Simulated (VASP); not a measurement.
# Ga4N4O: relaxation of the atoms with PBE

The system is Ga4N4O, a slab with vacuum.

```
N Ga O
1.0
     3.21865    0.00000    0.00000
    -1.60933    2.78744    0.00000
     0.00000    0.00000   24.02819
N Ga O
4 4 1
Direct
  0.33333 0.66667 0.16647
  0.66667 0.33333 0.27558
  0.33333 0.66667 0.38774
  0.66667 0.33333 0.49774
  0.66667 0.33333 0.19337
  0.33333 0.66667 0.30248
  0.66667 0.33333 0.41096
  0.33333 0.66667 0.52140
  0.33333 0.66667 0.59964
```

```yaml
Program: VASP 6.6.1
Task: relaxation of the atoms
Functional: PBE
Potentials_or_basis: VASP PAW PBE potentials, release 64 (N, Ga_d, O)
Cutoff: 520 eV
k_mesh: 9 × 9 × 1
Occupations: gaussian, width 0.05 eV
Spin: collinear spin, ferromagnetic start
Starting_moments: "[0.0, 0.0, 0.0, 0.0, 0.0, 0.0, 0.0, 0.0, 2.0] μB"
Dipole_correction: yes
Atoms_held_fixed_from_0: "[0, 1, 2, 3, 4, 5, 6, 7]"
Further_INCAR_settings: ALGO = Normal; EDIFF = 1e-07; NELMDL = -8; IBRION = 2; EDIFFG = -0.025; NSW = 36
Atoms_held_along_some_axes_from_0: atom 8 along a and b
```

```
Energy gained by relaxing                             : 0.2 meV/atom
Ionic steps                                           : 3
Net moment                                            : 0.60 μB per cell
Site moments                                          : N -0.41, -0.04, +0.00, +0.04; Ga -0.01, -0.00 (each value once); O +1.01 μB
Valence electrons inside the program's atomic spheres : N 3.60, 3.72, 3.73, 3.71; Ga 11.80, 11.77, 11.84 (each value once); O 4.71
```

Step by step:
```tsv
step	energy change (eV)	largest force on free atoms (eV/Å)	pressure (GPa)
1	0.0000	0.2250	-0.32
2	-0.0017	0.0827	-0.40
3	-0.0019	0.0008	-0.44
```

Final structure:
```
N Ga O
1.0
     3.21865    0.00000    0.00000
    -1.60933    2.78744    0.00000
     0.00000    0.00000   24.02819
N Ga O
4 4 1
Cartesian
  0.0000 1.8583 4.0000
  1.6093 0.9291 6.6217
  0.0000 1.8583 9.3167
  1.6093 0.9291 11.9599
  1.6093 0.9291 4.6464
  0.0000 1.8583 7.2681
  1.6093 0.9291 9.8746
  0.0000 1.8583 12.5282
  0.0000 1.8583 14.4257
```

Levels at points of the mesh, in eV from the Fermi level:
Spin up:
```csv
k point,band 35,band 36,band 37,band 38,band 39,band 40,band 41,band 42,band 43,band 44
"(0.00, 0.00, 0.00)",-1.05,-0.41,-0.41,-0.18,0.08,0.08,2.05,3.17,3.68,4.12
```
Spin down:
```
           k point  band 37  band 38  band 39  band 40  band 41  band 42
(0.00, 0.00, 0.00)    -0.28    -0.28     0.92     0.92     1.90     3.11
```

Run time: 12 min on 4 MPI ranks on Intel(R) Xeon(R) Platinum 8259CL CPU @ 2.50GHz (Skylake/Cascade Lake) (shared host), peak memory 0.52 GiB a rank.
